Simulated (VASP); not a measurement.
# Ra2Sb (P-3m1) in VASP: further runs, part 2 of 3

VASP 6.6.1. Earlier steps stand in the parts before.

**3. Relaxation of shape and atoms at fixed volume, PBEsol**

Contents of INCAR:

```
SYSTEM = Ra2Sb
PREC = Accurate ; ENCUT = 600
EDIFF = 1E-6 ; ISMEAR = 0
SIGMA = 0.05 ; LREAL = .False.
LASPH = .True. ; NELM = 100
ALGO = Normal ; ISIF = 4
LWAVE = .False. ; LCHARG = .False.
GGA = PS ; IBRION = 2
NSW = 60 ; EDIFFG = -0.01
```

Contents of KPOINTS:

```
regular mesh
0
Gamma
  8 8 4
  0 0 0
```

Contents of POSCAR:

```
Ra2Sb
1.0
    5.0529519522      0.0000000000      0.0000000000
   -2.5264759761      4.3759847547      0.0000000000
    0.0000000000      0.0000000000      8.4320533763
Ra Sb
2 1
Direct
    0.3333333333      0.6666666667      0.2239726138
    0.6666666667      0.3333333333      0.7760273862
    0.0000000000      0.0000000000      0.0000000000
```

Potentials or basis: VASP PAW PBE potentials, release 64 (Ra_sv, Sb).

Command:

```sh
> cat potpaw_PBE.64/Ra_sv/POTCAR potpaw_PBE.64/Sb/POTCAR > POTCAR
> mpirun -np 1 vasp_std > vasp.out
```

It took 4 min on 1 thread of AMD EPYC 7R43 (Zen 3), shared host; peak memory 0.4 GiB.

The run converged. Its results:

```yaml
Free_energy: -9.5673 eV
Energy_gained_by_relaxing: 0.2 meV/atom
Ionic_steps: 3
Pressure_after_relaxing: 0.1 GPa
Band_gap_on_the_k_mesh: zero (an odd number of electrons rules out a gap without spin polarisation)
```

The path:
| step | energy change (eV) | largest force (eV/Å) | pressure (GPa) | volume (Å³) |
| --- | --- | --- | --- | --- |
| 1 | 0.0000 | 0.0509 | 0.20 | 186.45 |
| 2 | -0.0002 | 0.0389 | 0.11 | 186.45 |
| 3 | -0.0006 | 0.0019 | 0.09 | 186.45 |

Final structure:
```cif
data_structure
_symmetry_space_group_name_H-M 'P 1'
_symmetry_Int_Tables_number 1
_cell_length_a 5.0485
_cell_length_b 5.0485
_cell_length_c 8.4468
_cell_angle_alpha 90.000
_cell_angle_beta 90.000
_cell_angle_gamma 120.000
_cell_volume 186.45
loop_
_atom_site_label
_atom_site_type_symbol
_atom_site_fract_x
_atom_site_fract_y
_atom_site_fract_z
_atom_site_occupancy
Ra1 Ra 0.33333 0.66667 0.22514 1
Ra2 Ra 0.66667 0.33333 0.77486 1
Sb1 Sb 0.00000 0.00000 0.00000 1
```

Levels at points of the mesh, in eV from the Fermi level:
```tsv
k point	band 9	band 10	band 11	band 12	band 13	band 14	band 15	band 16
(0.00, 0.00, 0.00)	-8.25	-2.50	-1.29	-1.12	-1.12	1.76	2.00	2.00
(0.50, 0.00, 0.00)	-7.98	-2.38	-1.25	-1.10	0.12	0.53	0.74	2.66
(0.00, 0.00, 0.50)	-8.22	-2.79	-1.14	-1.14	-0.18	0.32	1.81	1.81
(0.50, 0.00, 0.50)	-7.99	-2.34	-1.27	-1.07	0.20	0.58	0.63	2.19
```

Caveat: the PAW data sets were made with another functional, which shifts forces and pressure a little; spin-orbit coupling is left out, which moves the levels of the heavy elements.

**4. Single point, PBEsol**

This run uses another cell than the first one, of 62.40 Å³/atom.

Contents of INCAR:

```
SYSTEM = Ra2Sb
PREC = Accurate
ENCUT = 520
EDIFF = 1E-7
ISMEAR = 0
SIGMA = 0.05
LREAL = .FALSE.
LASPH = .TRUE.
NELM = 100
ALGO = Normal
ISIF = 2
LWAVE = .FALSE.
LCHARG = .FALSE.
GGA = PS
NBANDS = 20
```

Contents of KPOINTS:

```
Automatic mesh
0
G
  8 8 4
  0 0 0
```

Contents of POSCAR:

```
Ra2Sb
1.0
    5.0563105437      0.0000000000      0.0000000000
   -2.5281552719      4.3788933803      0.0000000000
    0.0000000000      0.0000000000      8.4545387442
Ra Sb
2 1
Direct
    0.3333333333      0.6666666667      0.2244636518
    0.6666666667      0.3333333333      0.7755363482
    0.0000000000      0.0000000000      0.0000000000
```

Command:

```sh
> cat potpaw_PBE.64/Ra_sv/POTCAR potpaw_PBE.64/Sb/POTCAR > POTCAR
> mpirun -np 1 vasp_std > vasp.out
```

It took 2.4 min on 1 thread of AMD EPYC 7R43 (Zen 3), shared host; peak memory 0.37 GiB.

Results (log left out):

```yaml
Free_energy: -9.5684 eV
Pressure: 0.0 GPa
Largest_force: 0.009 eV/Å
Band_gap_on_the_k_mesh: zero (an odd number of electrons rules out a gap without spin polarisation)
```

Forces on the atoms (eV/Å):
```
Ra   0.000  0.000  0.009
Ra   0.000  0.000 -0.009
Sb   0.000  0.000  0.000
```

Levels at points of the mesh, in eV from the Fermi level:
```csv
k point,band 9,band 10,band 11,band 12,band 13,band 14,band 15,band 16,band 17,band 18
"(0.00, 0.00, 0.00)",-8.25,-2.50,-1.29,-1.13,-1.13,1.77,1.98,1.98,2.35,2.58
"(0.50, 0.00, 0.00)",-7.99,-2.38,-1.25,-1.11,0.12,0.53,0.74,2.64,3.02,3.08
"(0.00, 0.00, 0.50)",-8.22,-2.79,-1.15,-1.15,-0.19,0.32,1.80,1.80,1.99,2.93
"(0.50, 0.00, 0.50)",-7.99,-2.34,-1.27,-1.08,0.20,0.58,0.62,2.19,2.72,2.74
```

Caveat: the PAW data sets were made with another functional, which shifts forces and pressure a little; spin-orbit coupling is left out, which moves the levels of the heavy elements.

**5. Single point, PBEsol (63.84 Å³/atom)**

This run uses another cell than the first one, of 63.84 Å³/atom.

Contents of INCAR:

```
PREC = Accurate
ENCUT = 520
EDIFF = 1E-7
ISMEAR = 0
SIGMA = 0.05
LREAL = False
LASPH = True
NELM = 100
ALGO = Normal
ISIF = 2
LWAVE = False
LCHARG = False
GGA = PS
NBANDS = 20
```

Contents of KPOINTS:

```
regular mesh
0
Gamma
  4 4 4
```

Contents of POSCAR:

```
Ra2Sb
1.0
    5.1103696189      0.0000000000      0.0000000000
   -2.5551848095      4.4257099127      0.0000000000
    0.0000000000      0.0000000000      8.4680205343
Ra Sb
2 1
Direct
    0.3333333333      0.6666666667      0.2207449089
    0.6666666667      0.3333333333      0.7792550911
    0.0000000000      0.0000000000      0.0000000000
```

Potentials or basis: VASP PAW PBE potentials, release 64 (Ra_sv, Sb).

Command:

```sh
> cat potpaw_PBE.64/Ra_sv/POTCAR potpaw_PBE.64/Sb/POTCAR > POTCAR
> mpirun -np 1 vasp_std > vasp.out
```

OUTCAR:

```text
PREC = Accurate
   ENCUT = 520
   EDIFF = 1E-7
   ISMEAR = 0
   LREAL = False
   LASPH = True
   NELM = 100
   ISIF = 2
   GGA = PS

 ion  position               nearest neighbor table
   1  0.333  0.667  0.221-   3 3.49   3 3.49   3 3.49
   2  0.667  0.333  0.779-   3 3.49   3 3.49   3 3.49
   3  0.000  0.000  0.000-   1 3.49   2 3.49   2 3.49   1 3.49   2 3.49   1 3.49

  LATTYP: Found a hexagonal cell.
 ALAT       =     5.1103696189
 C/A-ratio  =     1.6570270187

  Lattice vectors:

 A1 = (   5.1103696189,   0.0000000000,   0.0000000000)
 A2 = (  -2.5551848095,   4.4257099127,   0.0000000000)
 A3 = (   0.0000000000,   0.0000000000,   8.4680205343)

Analysis of symmetry for initial positions (statically):
=====================================================================
 Subroutine PRICEL returns:
 Original cell was already a primitive cell.

 Routine SETGRP: Setting up the symmetry group for a
 hexagonal supercell.

 Subroutine GETGRP returns: Found 12 space group operations
 (whereof 12 operations were pure point group operations)
 out of a pool of 24 trial point group operations.

The static configuration has the point symmetry D_3d.

Analysis of symmetry for dynamics (positions and initial velocities):
=====================================================================
 Subroutine PRICEL returns:
 Original cell was already a primitive cell.

 Routine SETGRP: Setting up the symmetry group for a
 hexagonal supercell.

 Subroutine GETGRP returns: Found 12 space group operations
 (whereof 12 operations were pure point group operations)
 out of a pool of 24 trial point group operations.

The dynamic configuration has the point symmetry D_3d.

 Subroutine INISYM returns: Found 12 space group operations
[... 100 lines left out ...]
   EMIN   =  10.00;   EMAX   =-10.00  energy-range for DOS
   EFERMI =   0.00;   METHOD = LEGACY
   ISMEAR =     0;   SIGMA  =   0.05  broadening in eV -4-tet -1-fermi 0-gaus
   EFERMI_NEDOS =   21; number of points for ismear=-14 and -15
   IALGO  =     38    algorithm
   IMIX   =      4    mixing-type and parameters
     AMIX     =   0.40;   BMIX     =  1.00
     AMIX_MAG =   1.60;   BMIX_MAG =  1.00
  volume/ion in A,a.u.               =      63.84       430.82
  Fermi-wavevector in a.u.,A,eV,Ry     =   0.830454  1.569331  9.383319  0.689654
  Thomas-Fermi vector in A             =   1.943174
   LORBIT       =      0    0 simple, 1 ext, 2 COOP (PROOUT), +10 PAW based schemes
   GGA     = PS    functional components
   LHFCALC =     F    Hartree Fock is set to
   AEXX    =    0.0000 exact exchange contribution
   IVDW    =     0    specifies the selected vdW correction
   LEPSILON=     F    determine dielectric tensor
   LRPA    =     F    only Hartree local field effects (RPA)
 non-spin polarized calculation
 Gauss-broadening in eV      SIGMA  =   0.05
  energy-cutoff  :      520.00
  volume of cell :      191.52
 maximum number of plane-waves:      5215
 NGX is ok and might be reduce to    40
   NGX = 19   NGY = 19   NGZ = 31

 number of electron      25.0000000 magnetization

 Free energy of the ion-electron system (eV)
  ---------------------------------------------------
  ext. energy  EPLUGINS =         0.00000000
  ---------------------------------------------------
  free energy    TOTEN  =        -9.55527426 eV

  energy without entropy =       -9.55027237  energy(sigma->0) =       -9.55277331

 E-fermi :   2.7602     XC(G=0):  -7.2998

 val. band max:        2.7594493138   @ k =   0.5000   0.0000   0.0000
 cond. band min:       2.7774413075   @ k =   0.2500   0.2500   0.0000
 fundamental gap:      0.0179919937
 Fermi energy:         2.7601982358

 k-point     1 :       0.0000    0.0000    0.0000
  band No.  band energies     occupation
      1     -28.0863      2.00000
      2     -28.0768      2.00000
      3     -10.0907      2.00000
      4      -9.7582      2.00000
      5      -9.7582      2.00000
      6      -9.7300      2.00000
[... 288 lines left out ...]
     19       6.1762      0.00000
     20       6.4093      0.00000

------------------------ aborting loop because EDIFF is reached ----------------------------------------

  FORCE on cell =-STRESS in cart. coord.  units (eV):
  Direction    XX          YY          ZZ          XY          YZ          ZX
  --------------------------------------------------------------------------------------
  -------------------------------------------------------------------------------------
  Total       -0.3360835     -0.3360835     -0.0437909      0.0000000      0.0000000     -0.0000000
  in kB       -2.8115162     -2.8115162     -0.3663337      0.0000000      0.0000000     -0.0000000
  external PRESSURE =      -1.9964554 kB  Pullay stress =       0.0000000 kB

 VOLUME and BASIS-vectors are now :
 -----------------------------------------------------------------------------
  energy-cutoff  :      520.00
  volume of cell :      191.52
      direct lattice vectors                 reciprocal lattice vectors
     5.110369619  0.000000000  0.000000000     0.195680562  0.112976225  0.000000000
    -2.555184810  4.425709913  0.000000000     0.000000000  0.225952451  0.000000000
     0.000000000  0.000000000  8.468020534     0.000000000  0.000000000  0.118091353

 POSITION                                       TOTAL-FORCE (eV/Angst)
 -----------------------------------------------------------------------------------
     -0.00000      2.95047      1.86927        -0.000000      0.000000      0.007175
      2.55518      1.47524      6.59875         0.000000      0.000000     -0.007175
      0.00000      0.00000      0.00000         0.000000      0.000000     -0.000000
 -----------------------------------------------------------------------------------
    total drift:                                0.000000     -0.000000     -0.000000

  FREE ENERGIE OF THE ION-ELECTRON SYSTEM (eV)
  ---------------------------------------------------
  free  energy   TOTEN  =        -9.5552742566 eV

  energy  without entropy=       -9.5502723660  energy(sigma->0) =       -9.55277331
```

OSZICAR:

```text
N       E                     dE             d eps       ncg     rms          rms(c)
DAV:   1     0.190403716401E+03    0.19040E+03   -0.85739E+03   520   0.936E+02
DAV:   2     0.141128128691E+02   -0.17629E+03   -0.17270E+03   736   0.232E+02
DAV:   3    -0.100024166761E+02   -0.24115E+02   -0.23985E+02   668   0.819E+01
[... 12 lines left out ...]
DAV:  16    -0.955527306943E+01    0.11490E-04   -0.56674E-05   600   0.362E-02    0.440E-02
DAV:  17    -0.955527412497E+01   -0.10555E-05   -0.75341E-06   804   0.119E-02    0.231E-02
DAV:  18    -0.955527455823E+01   -0.43326E-06   -0.35327E-07   640   0.325E-03    0.435E-02
DAV:  19    -0.955527428768E+01    0.27055E-06   -0.17163E-07   480   0.212E-03    0.391E-03
DAV:  20    -0.955527425663E+01    0.31049E-07   -0.30739E-08   344   0.106E-03
   1 F= -.95552743E+01 E0= -.95527733E+01  d E =-.500189E-02
```

stdout:

```text
POSCAR found type information on POSCAR RaSb
 POSCAR found :  2 types and       3 ions
 scaLAPACK will be used
 -----------------------------------------------------------------------------
|                                                                             |
|                                                                             |
|     You enforced a specific xc type in the INCAR file but a different       |
|     I HOPE YOU KNOW WHAT YOU ARE DOING!                                     |
|                                                                             |
 -----------------------------------------------------------------------------

 LDA part: xc-table for (Slater+PW92), standard interpolation
 POSCAR, INCAR and KPOINTS ok, starting setup
 FFT: planning ... GRIDC
 FFT: planning ... GRID_SOFT
 FFT: planning ... GRID
 WAVECAR not read
 entering main loop
```

Wall time 62 s (1 thread of AMD EPYC 7R43 (Zen 3), shared host); peak memory 0.3 GiB.

Results:

| Quantity | Value |
| --- | --- |
| Free energy | -9.5553 eV |
| Pressure | -0.2 GPa |
| Largest force | 0.007 eV/Å |
| Band gap on the k mesh | zero (an odd number of electrons rules out a gap without spin polarisation) |

Forces on the atoms (eV/Å):
```
Ra   0.000  0.000  0.007
Ra   0.000  0.000 -0.007
Sb   0.000  0.000  0.000
```

Stress tensor (GPa, compression positive):
```
-0.28  0.00  0.00
 0.00 -0.28  0.00
 0.00  0.00 -0.04
```

Levels at points of the mesh, in eV from the Fermi level:
```csv
k point,band 9,band 10,band 11,band 12,band 13,band 14,band 15,band 16,band 17,band 18
"(0.00, 0.00, 0.00)",-8.44,-2.64,-1.43,-1.37,-1.37,1.66,1.76,1.76,2.20,2.38
"(0.50, 0.00, 0.00)",-8.17,-2.55,-1.40,-1.32,0.00,0.34,0.56,2.37,2.78,2.94
"(0.00, 0.00, 0.50)",-8.41,-2.91,-1.38,-1.38,-0.36,0.17,1.58,1.58,1.79,2.72
"(0.50, 0.00, 0.50)",-8.18,-2.51,-1.42,-1.29,0.05,0.43,0.44,2.08,2.47,2.56
```

Caveat: the PAW data sets were made with another functional, which shifts forces and pressure a little; spin-orbit coupling is left out, which moves the levels of the heavy elements.

(Part 2 of 3 ends here.)

The gap in the log of VASP goes by the Fermi energy; the results here count the filled bands.